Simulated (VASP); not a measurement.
Here is a VASP 6.6.1 calculation.

INCAR

```
PREC = Accurate ; ENCUT = 400
EDIFF = 1E-6 ; ISMEAR = -1
SIGMA = 0.1 ; LREAL = False
LASPH = True ; NELM = 120
ALGO = Normal ; ISIF = 2
LWAVE = False ; LCHARG = True
GGA = PS ; IVDW = 12
LELF = True ; LVHAR = True
NBANDS = 25 ; GGA_COMPAT = False
```

The input KPOINTS:

```
Automatic mesh
0
Gamma
  1 1 1
  0.5 0.5 0.5
```

The input POSCAR:

```
BaAl2
1.0
    0.0000000000      4.2116150000      4.2116150000
    4.2116150000      0.0000000000      4.2116150000
    4.2116150000      4.2116150000      0.0000000000
Ba Al
2 4
Direct
    0.4859981266      0.5266160368      0.4830277696
    0.7454554844      0.7114381300      0.7262640341
    0.1833676630      0.1213824151      0.2005114428
    0.6392031323      0.1223624429      0.1180477085
    0.1498503543      0.6018942852      0.1277547924
    0.0417172510      0.0899182380      0.7041118431
```

Potentials or basis: VASP PAW PBE potentials, release 64 (Ba_sv, Al).

The run is started by

```bash
$ cat potpaw_PBE.64/Ba_sv/POTCAR potpaw_PBE.64/Al/POTCAR > POTCAR
$ mpirun -np 1 vasp_std > vasp.out
```

Task: What does it give for the pressure?

Result: 1.5 GPa.

Task: Predict the largest force.

Result: 2.164 eV/Å.

Forces in eV/Å, atoms in the order of the input:
```
Ba  -0.526  1.077 -0.432
Ba   0.801 -0.105  0.762
Al  -0.447 -1.721 -1.234
Al   0.699  0.611 -0.285
Al   0.604 -0.198  0.468
Al  -1.130  0.335  0.720
```

Caveat: the k points lie up to 1.29 Å⁻¹ apart; the PAW data sets were made with another functional, which shifts forces and pressure a little.

The PBEsol+D3(BJ) single point behind this (6 atoms in its input) took 9.6 s (wall time) on one MPI rank of Intel Xeon 6975P-C (Granite Rapids). The host was shared, so the time is rough.
